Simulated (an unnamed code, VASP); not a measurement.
Tl3ICl2: VASP beside the unnamed code

```xyz
6
Lattice="4.7168 0.0000 0.0000 0.0000 4.7168 0.0000 0.0000 0.0000 10.1123" Properties=species:S:1:pos:R:3 pbc="T T T"
Tl    0.0000    2.3584    3.4994
Tl    2.3584    0.0000    6.6129
Tl    2.3584    2.3584    0.0000
I     0.0000    0.0000    0.0000
Cl    0.0000    2.3584    6.4822
Cl    2.3584    0.0000    3.6301
```

Change from the starting cell: species swapped into the Ti2CuSb3 type (P-4m2, No. 115).

Alike in both runs: functional PBE; k mesh 3 × 3 × 2; occupations gaussian, width 0.15 eV; no spin polarisation.

The unnamed code relaxed the structure, and its values are those at the end. VASP's run is a single point on that final structure, the one shown.

|  | VASP | unnamed code |
| --- | --- | --- |
| version | VASP 6.6.1 | unnamed code |
| potentials or method | VASP PAW PBE potentials, release 64 (Tl_d, I, Cl) | scalar-relativistic, plane waves, PAW |
| plane-wave cutoff (eV) | 500 | 420 |
| valence electrons in the cell | 60 | 70 |

```tsv
	VASP	unnamed code	unnamed code less VASP
gap on the k mesh at the Fermi level (eV)	2.25	2.25	0.000
least direct gap on the mesh (eV)	2.25	2.25	0.000
pressure (GPa)	0.1	0.1	+0.05
rms of the force components (eV/Å)	0.018	0.018	+0.0002
```

VASP's potentials hold 60 valence electrons a cell and the unnamed code's 70, so a difference there can come from the potentials and not from the codes.

The k mesh is coarse, so the values compare programs but aren't converged. Spin-orbit coupling is off throughout.

Cost of the runs:

- unnamed code: 78 s of wall time on 1 thread of an Intel Xeon at 2.5 GHz (Skylake/Cascade Lake), started by `dft run input.yaml --threads 1 --pin off --max-ram 2560MiB --backend cpu --events-out ev --progress --plain --runs-dir out`.

Each time is that of a single run on a shared host, so it is rough. The unnamed code's time covers its whole relaxation, of 7 steps. The unnamed code was a development build.
